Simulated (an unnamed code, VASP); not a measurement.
Two plane-wave programs on Bi2Te2O

The input INCAR:

```
ALGO = Normal
EDIFF = 1E-6
EDIFFG = -0.04
ENCUT = 600
GGA = PE
IBRION = 2
ISIF = 3
ISMEAR = 0
LASPH = True
LCHARG = False
LREAL = False
LWAVE = False
NELM = 80
NSW = 90
PREC = Accurate
SIGMA = 0.1
```

The input KPOINTS:

```
k-points
0
Gamma
  3 3 4
```

Contents of POSCAR:

```
Bi2Te2O
1.0
    6.0417682100      0.0000000000      0.0000000000
   -3.0208841100      5.2323247600      0.0000000000
    0.0000000000      0.0000000000      5.4419903700
Bi Te O
2 2 1
Direct
    0.3333333300      0.6666666700      0.5000000000
    0.6666666700      0.3333333300      0.5000000000
    0.3333333300      0.6666666700      0.0000000000
    0.6666666700      0.3333333300      0.0000000000
    0.0000000000      0.0000000000      0.0000000000
```

Input for the unnamed code:

```yaml
crystal:
  lattice:
    - [6.04176821, 0.0, 0.0]
    - [-3.02088411, 5.23232476, 0.0]
    - [0.0, 0.0, 5.44199037]
  atoms:
    - { symbol: Bi, position: [0.33333333, 0.66666667, 0.5] }
    - { symbol: Bi, position: [0.66666667, 0.33333333, 0.5] }
    - { symbol: Te, position: [0.33333333, 0.66666667, 0.0] }
    - { symbol: Te, position: [0.66666667, 0.33333333, 0.0] }
    - { symbol: O, position: [0.0, 0.0, 0.0] }
basis:
  ecutwfc: 420
kpoints:
  mp_grid: { grid: [3, 3, 4] }
hamiltonian:
  xc: pbe
scf:
  occupations: { method: gaussian, width: 0.1 }
  lower_state_search: "off"
output:
  forces: true
  stress: true
  eigenvalues: true
relax:
  adjacent_minimum: "off"
  f_tol: 0.04
  max_steps: 70
  cell: { stress_tol: 0.4 }
```

Alike in both runs: task relaxation of cell and atoms; functional PBE; k mesh 3 × 3 × 4; occupations gaussian, width 0.1 eV; no spin polarisation.

```csv
,VASP,unnamed code
version,VASP 6.6.1,unnamed code
potentials or method,"VASP PAW PBE potentials, release 64 (Bi_d, Te, O)","scalar-relativistic, plane waves, PAW"
plane-wave cutoff (eV),600,420
valence electrons in the cell,48,68
```

VASP gave:

```
gap on the k mesh at the Fermi level, each at its own relaxed structure (eV)  : none
relaxed volume (Å³/atom)                                                      : 29.94
relaxed length of the cell vector where the two differ most in proportion (Å) : 6.634
```

Problem. What did the unnamed code give for the same quantities?

Solution. gap on the k mesh at the Fermi level, each at its own relaxed structure (eV): none; relaxed volume (Å³/atom): 29.95; relaxed length of the cell vector where the two differ most in proportion (Å): 6.516.

A gap of «none» marks a metal or a gap that the smearing closes. VASP's potentials hold 48 valence electrons a cell and the unnamed code's 68, so a difference there can come from the potentials and not from the codes.

The k mesh is coarse, so the values compare programs but aren't converged. Spin-orbit coupling is off throughout.

Time and hardware:

|  | unnamed code | VASP |
| --- | --- | --- |
| wall time | 74 s | not given |
| run on | 1 thread | 1 core |
| processor | Intel Xeon at 2.7 GHz | Intel Xeon 8259CL |
| launch command | `dft run input.yaml --threads 1 --pin off --max-ram 2560MiB --backend cpu --events-out ev --progress --plain --runs-dir out` | `mpirun -np 1 vasp_std > vasp.out` |

Each run was timed once on a host shared with other jobs, which can slow it. The unnamed code's time covers its whole relaxation, of 10 steps. The unnamed code was a development build.
